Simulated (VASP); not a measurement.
# MnO (Fm-3m) in VASP: settings compared

The runs below take MnO through single point, relaxation of cell and atoms, with HF, RPBE+D4, HSE06.

All numbers are computed with VASP 6.6.1; they aren't measurements. Logs are shortened: lines on timing, memory, paths and dates and some standing lists are left out, and cuts for length are marked.

### 1 The cell of the first run

Symmetry: Fm-3m, No. 225, cubic system. The conventional cell has a = 4.506 Å, b = 4.506 Å, c = 4.506 Å, α = 90.00°, β = 90.00°, γ = 90.00°. Mn (site symmetry m-3m) has 6 O at 2.25 Å within 3.0 Å. Within 3.0 Å of O (site symmetry m-3m) lie 6 Mn at 2.25 Å.

### 2 Single point, HF, collinear spin, ferromagnetic start

The input, POSCAR:

```
MnO
1.0
    0.0000000000      2.2531730023      2.2531730023
    2.2531730023      0.0000000000      2.2531730023
    2.2531730023      2.2531730023      0.0000000000
Mn O
1 1
Direct
    0.0000000000      0.0000000000      0.0000000000
    0.5000000000      0.5000000000      0.5000000000
```

The input, INCAR.step1:

```
PREC = Accurate
ENCUT = 520
EDIFF = 1E-5
ISMEAR = -1
SIGMA = 0.05
LREAL = F
LASPH = T
NELM = 150
ALGO = Normal
ISIF = 2
LWAVE = T
ISPIN = 2
MAGMOM = 4 0
LORBIT = 11
LMAXMIX = 4
NBANDS = 20
GGA = PE
```

The input, INCAR.step2:

```
PREC = Accurate
ENCUT = 520
EDIFF = 1E-6
ISMEAR = -1
SIGMA = 0.05
LREAL = F
LASPH = T
NELM = 150
ALGO = Normal
ISIF = 2
LWAVE = F
LCHARG = T
ISPIN = 2
MAGMOM = 4 0
LORBIT = 11
LMAXMIX = 4
GGA = PE
LHFCALC = T
AEXX = 1.0
ALDAC = 0.0
AGGAC = 0.0
PRECFOCK = Normal
LELF = T
LVHAR = T
NBANDS = 20
ISTART = 1
```

The input, KPOINTS:

```
regular mesh
0
Gamma
  5 5 5
```

Potentials or basis: VASP PAW PBE potentials, release 64 (Mn_pv, O).

Command:

```bash
> cat potpaw_PBE.64/Mn_pv/POTCAR potpaw_PBE.64/O/POTCAR > POTCAR
> cp INCAR.step1 INCAR
> mpirun -np 1 vasp_std > vasp.out
> cp INCAR.step2 INCAR
> mpirun -np 1 vasp_std > vasp.out
```

OUTCAR:

```text
PREC = Accurate
   ENCUT = 520
   EDIFF = 1E-6
   ISMEAR = -1
   LREAL = F
   LASPH = T
   NELM = 150
   ISIF = 2
   ISPIN = 2
   LORBIT = 11
   GGA = PE
   LHFCALC = T
   AEXX = 1.0
   PRECFOCK = Normal
   ISTART = 1

 ion  position               nearest neighbor table
   1  0.000  0.000  0.000-   2 2.25   2 2.25   2 2.25   2 2.25   2 2.25   2 2.25
   2  0.500  0.500  0.500-   1 2.25   1 2.25   1 2.25   1 2.25   1 2.25   1 2.25

  LATTYP: Found a face centered cubic cell.
 ALAT       =     4.5063460046

  Lattice vectors:

 A1 = (   0.0000000000,   2.2531730023,   2.2531730023)
 A2 = (   2.2531730023,   0.0000000000,   2.2531730023)
 A3 = (   2.2531730023,   2.2531730023,   0.0000000000)

Analysis of symmetry for initial positions (statically):
=====================================================================
 Subroutine PRICEL returns:
 Original cell was already a primitive cell.

 Routine SETGRP: Setting up the symmetry group for a
 face centered cubic supercell.

 Subroutine GETGRP returns: Found 48 space group operations
 (whereof 48 operations were pure point group operations)
 out of a pool of 48 trial point group operations.

The static configuration has the point symmetry O_h .

Analysis of symmetry for dynamics (positions and initial velocities):
=====================================================================
 Subroutine PRICEL returns:
 Original cell was already a primitive cell.

 Routine SETGRP: Setting up the symmetry group for a
 face centered cubic supercell.

 Subroutine GETGRP returns: Found 48 space group operations
 (whereof 48 operations were pure point group operations)
 out of a pool of 48 trial point group operations.

The dynamic configuration has the point symmetry O_h .

Analysis of structural, dynamic, and magnetic symmetry:
=====================================================================
 Subroutine PRICEL returns:
 Original cell was already a primitive cell.

 Routine SETGRP: Setting up the symmetry group for a
 face centered cubic supercell.

 Subroutine GETGRP returns: Found 48 space group operations
 (whereof 48 operations were pure point group operations)
 out of a pool of 48 trial point group operations.
[... 108 lines left out ...]
  Fermi-wavevector in a.u.,A,eV,Ry     =   1.538821  2.907950 32.218197  2.367971
  Thomas-Fermi vector in A             =   2.645136
   LORBIT       =     11    0 simple, 1 ext, 2 COOP (PROOUT), +10 PAW based schemes
   GGA     = PE    functional components
   LHFCALC =     T    Hartree Fock is set to
   PRECFOCK=normal    Normal, Fast or Accurate (Low or Medium for compatibility)
   ENCUT4O =  -1.0   cutoff for four orbital integrals eV
   NKREDX  =     1    reduce k-point grid by
   NKREDY  =     1    reduce k-point grid by
   NKREDZ  =     1    reduce k-point grid by
   AEXX    =    1.0000 exact exchange contribution
   HFSCREEN=    0.0000 screening length (either q_TF or 0.3 A-1)
   HFSCREENC=   0.0000 screening length for correlation (either q_TF or 0.3 A-1)
   ENCUTFOCK=  -1.0 apply spherical cutoff to Coloumb kernel
   IVDW    =     0    specifies the selected vdW correction
   LEPSILON=     F    determine dielectric tensor
   LRPA    =     F    only Hartree local field effects (RPA)
 spin polarized calculation
  energy-cutoff  :      520.00
  volume of cell :       22.88
 maximum number of plane-waves:       629
  NGX = 18; NGY = 18; NGZ = 18

 number of electron      18.9999994 magnetization       4.9997888

 Free energy of the ion-electron system (eV)
  ---------------------------------------------------
  ext. energy  EPLUGINS =         0.00000000
  ---------------------------------------------------
  free energy    TOTEN  =       -52.54183691 eV

  energy without entropy =      -52.54183691  energy(sigma->0) =      -52.54183691

 E-fermi :   1.9355     XC(G=0):   0.0000

 val. band max:        0.6257926191   @ k =   0.4000   0.0000   0.0000
 cond. band min:      11.6587191013   @ k =   0.0000   0.0000   0.0000
 fundamental gap:     11.0329264823
 Fermi energy:         1.9354726206

 spin component 1

 k-point     1 :       0.0000    0.0000    0.0000
  band No.  band energies     occupation
      1     -62.0845      1.00000
      2     -62.0844      1.00000
      3     -62.0844      1.00000
      4     -23.7393      1.00000
      5      -5.2314      1.00000
      6      -5.2314      1.00000
[... 206 lines left out ...]
      6      -6.4728      1.00000
[... 12 lines left out ...]
     19      40.2123      0.00000
     20      40.8049      0.00000
 Fermi energy:         1.9354726206

 spin component 2

 k-point     1 :       0.0000    0.0000    0.0000
  band No.  band energies     occupation
      1     -48.6943      1.00000
      2     -48.6943      1.00000
      3     -48.6943      1.00000
      4     -22.9970      1.00000
      5      -0.6394      1.00000
      6      -0.6394      1.00000
[... 219 lines left out ...]
     19      41.0610      0.00000
     20      42.7350      0.00000

------------------------ aborting loop because EDIFF is reached ----------------------------------------

  FORCE on cell =-STRESS in cart. coord.  units (eV):
  Direction    XX          YY          ZZ          XY          YZ          ZX
  --------------------------------------------------------------------------------------
  -------------------------------------------------------------------------------------
  Total        0.2506604      0.2506604      0.2506604      0.0000000      0.0000000      0.0000000
  in kB       17.5542694     17.5542694     17.5542694      0.0000000      0.0000000      0.0000000
  external PRESSURE =      17.5542694 kB  Pullay stress =       0.0000000 kB

 VOLUME and BASIS-vectors are now :
 -----------------------------------------------------------------------------
  energy-cutoff  :      520.00
  volume of cell :       22.88
      direct lattice vectors                 reciprocal lattice vectors
     0.000000000  2.253173002  2.253173002    -0.221909281  0.221909281  0.221909281
     2.253173002  0.000000000  2.253173002     0.221909281 -0.221909281  0.221909281
     2.253173002  2.253173002  0.000000000     0.221909281  0.221909281 -0.221909281

 POSITION                                       TOTAL-FORCE (eV/Angst)
 -----------------------------------------------------------------------------------
      0.00000      0.00000      0.00000         0.000000      0.000000     -0.000000
      2.25317      2.25317      2.25317         0.000000      0.000000      0.000000
 -----------------------------------------------------------------------------------
    total drift:                               -0.000000     -0.000000      0.000000

  FREE ENERGIE OF THE ION-ELECTRON SYSTEM (eV)
  ---------------------------------------------------
  free  energy   TOTEN  =       -52.5418369075 eV

  energy  without entropy=      -52.5418369075  energy(sigma->0) =      -52.54183691

 total charge

# of ion       s       p       d       tot
------------------------------------------
    1        0.163   6.150   4.937  11.250
    2        1.560   3.589   0.000   5.149
--------------------------------------------------
tot          1.723   9.738   4.937  16.399

 magnetization (x)

# of ion       s       p       d       tot
------------------------------------------
    1        0.012   0.008   4.709   4.729
    2        0.017   0.108   0.000   0.125
--------------------------------------------------
tot          0.029   0.115   4.709   4.854
```

OUTCAR.step1:

```text
PREC = Accurate
   ENCUT = 520
   EDIFF = 1E-5
   ISMEAR = -1
   LREAL = F
   LASPH = T
   NELM = 150
   ISIF = 2
   ISPIN = 2
[... 689 lines left out ...]

  energy  without entropy=      -16.3889564587  energy(sigma->0) =      -16.39291469

 total charge

# of ion       s       p       d       tot
------------------------------------------
    1        0.198   6.164   4.950  11.312
    2        1.560   3.402   0.000   4.963
--------------------------------------------------
tot          1.759   9.566   4.950  16.275

 magnetization (x)

# of ion       s       p       d       tot
------------------------------------------
    1        0.036   0.025   4.367   4.428
    2        0.030   0.185   0.000   0.215
--------------------------------------------------
tot          0.066   0.210   4.367   4.644
```

Run time: 17 min. Hardware: 1 thread of Intel Xeon 6975P-C (Granite Rapids), shared host; peak memory 0.15 GiB.

What came out:

* Free energy: -52.5418 eV
* Pressure: 1.8 GPa
* Band gap on the k mesh: 11.03 eV (least direct gap 12.30 eV)
* Net moment: 5.00 μB per cell
* Site moments: Mn +4.73; O +0.12 μB
* Valence electrons inside the program's atomic spheres: Mn 11.25; O 5.15

Levels at points of the mesh, in eV from the valence-band top:
Spin up:
```tsv
k point	band 8	band 9	band 10	band 11	band 12	band 13	band 14	band 15	band 16	band 17
(0.00, 0.00, 0.00)	-5.80	-5.80	-2.19	-2.19	-2.19	11.03	26.18	28.54	28.54	28.54
```
Spin down:
| k point | band 3 | band 4 | band 5 | band 6 | band 7 | band 8 | band 9 | band 10 | band 11 | band 12 |
| --- | --- | --- | --- | --- | --- | --- | --- | --- | --- | --- |
| (0.00, 0.00, 0.00) | -49.32 | -23.62 | -1.27 | -1.27 | -1.27 | 12.52 | 17.43 | 17.43 | 17.43 | 19.05 |

Caveat: the k points lie up to 0.48 Å⁻¹ apart; the PAW data sets were made with another functional, which shifts forces and pressure a little; an odd mesh through Γ misses points on the zone boundary, where band edges can lie; a cell with one magnetic atom can't hold antiferromagnetic order, which such compounds often take.

### 3 Single point, RPBE+D4, collinear spin, ferromagnetic start

This run uses another cell than the first one, of 10.56 Å³/atom.

The input, INCAR:

```
PREC = Accurate
ENCUT = 1340
EDIFF = 1E-6
ISMEAR = -1
SIGMA = 0.05
LREAL = F
LASPH = T
NELM = 200
ALGO = Normal
ISIF = 2
LWAVE = F
LCHARG = T
ISPIN = 2
MAGMOM = 4 0
LORBIT = 11
LMAXMIX = 4
GGA = RP
IVDW = 13
LELF = T
LVHAR = T
NBANDS = 22
GGA_COMPAT = F
```

The input, KPOINTS:

```
Automatic mesh
0
Gamma
  10 10 10
```

The input, POSCAR:

```
MnO
1.0
    0.0000000000      2.1938512115      2.1938512115
    2.1938512115      0.0000000000      2.1938512115
    2.1938512115      2.1938512115      0.0000000000
Mn O
1 1
Direct
    0.0000000000      0.0000000000      0.0000000000
    0.5000000000      0.5000000000      0.5000000000
```

Potentials or basis: VASP PAW PBE potentials, release 64 (Mn_sv, O_h).

Command:

```bash
> cat potpaw_PBE.64/Mn_sv/POTCAR potpaw_PBE.64/O_h/POTCAR > POTCAR
> mpirun -np 1 vasp_std > vasp.out
```

Wall time 3.2 min (1 thread of Intel Xeon Platinum 8375C at 2.90GHz (Ice Lake), shared host); peak memory 0.37 GiB.

It converged, with:

| Property | Result |
| --- | --- |
| Free energy | -17.1138 eV |
| Pressure | 3.6 GPa |
| Net moment | 4.76 μB per cell |
| Site moments | Mn +4.16; O +0.16 μB |
| Valence electrons inside the program's atomic spheres | Mn 12.84; O 3.35 |
| Dispersion energy per atom | -0.689 eV |

Levels at points of the mesh, in eV from the Fermi level:
Spin up:
```
           k point  band 10  band 11  band 12  band 13  band 14  band 15  band 16  band 17
(0.00, 0.00, 0.00)    -3.36    -3.36    -2.79    -2.79    -0.42    14.02    16.49    16.49
(0.50, 0.00, 0.00)    -2.40    -1.94     0.23     0.23     3.49     8.04    12.09    12.09
(0.50, 0.50, 0.00)    -2.33    -2.10    -2.10    -1.93     5.27     7.99    10.50    14.04
```
Spin down:
```csv
k point,band 6,band 7,band 8,band 9,band 10,band 11
"(0.00, 0.00, 0.00)",-3.61,-3.61,-3.61,0.72,0.72,0.72
"(0.50, 0.00, 0.00)",-7.72,-5.16,-5.16,1.98,2.03,2.03
"(0.50, 0.50, 0.00)",-6.77,-4.61,-4.61,-0.95,2.00,2.27
```

Caveat: the cell stands under pressure; the PAW data sets were made with another functional, which shifts forces and pressure a little; a cell with one magnetic atom can't hold antiferromagnetic order, which such compounds often take; semilocal functionals often make such compounds metallic where correlation or magnetic order opens a gap, which also shifts bond lengths.

[end of part 1 of 2]
